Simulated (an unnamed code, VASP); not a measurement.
## SbP5: VASP beside the unnamed code

```xyz
6
Lattice="4.1302 0.0000 0.0000 -2.0651 3.5768 0.0000 0.0000 0.0000 10.4964" Properties=species:S:1:pos:R:3 pbc="T T T"
Sb    0.0000    0.0000    5.2482
P     0.0000    2.3846    0.0000
P     2.0651    1.1923    0.0000
P     0.0000    0.0000    0.0000
P     0.0000    2.3846    5.2482
P     2.0651    1.1923    5.2482
```

Alike in both runs: task relaxation of cell and atoms; functional PBE; k mesh 6 × 6 × 2; occupations gaussian, width 0.1 eV; no spin polarisation.

```csv
,VASP,unnamed code
version,VASP 6.6.1,unnamed code
potentials or method,"VASP PAW PBE potentials, release 64 (Sb, P), cutoff 600 eV","scalar-relativistic, plane waves, PAW"
valence electrons in the cell,30,40
```

The unnamed code gave:

```
gap on the k mesh at the Fermi level, each at its own relaxed structure (eV)  : none
relaxed volume (Å³/atom)                                                      : 17.42
relaxed length of the cell vector where the two differ most in proportion (Å) : 5.474
```

Question: What did VASP give for the same quantities?

Answer: gap on the k mesh at the Fermi level, each at its own relaxed structure (eV): none; relaxed volume (Å³/atom): 17.42; relaxed length of the cell vector where the two differ most in proportion (Å): 5.464.

A gap of «none» marks a metal or a gap that the smearing closes. VASP's potentials hold 30 valence electrons a cell and the unnamed code's 40, so a difference there can come from the potentials and not from the codes.

Spin-orbit coupling is off throughout. Noted on VASP's run: the volume moved by over 15 %.

How long it took:

|  | VASP | unnamed code |
| --- | --- | --- |
| wall time | not given | 92 s |
| run on | 1 core | 1 thread |
| processor | Intel Xeon 6975P-C (Granite Rapids) | Intel Xeon at 2.7 GHz |
| launch command | `mpirun -np 1 vasp_std > vasp.out` | `dft run input.yaml --threads 1 --pin off --max-ram 2560MiB --backend cpu --events-out ev --progress --plain --runs-dir out` |

Each time is that of a single run on a host shared with other jobs, which can slow it. The unnamed code's time covers its whole relaxation, of 19 steps. The unnamed code was a development build. These times show the scale of the cost.
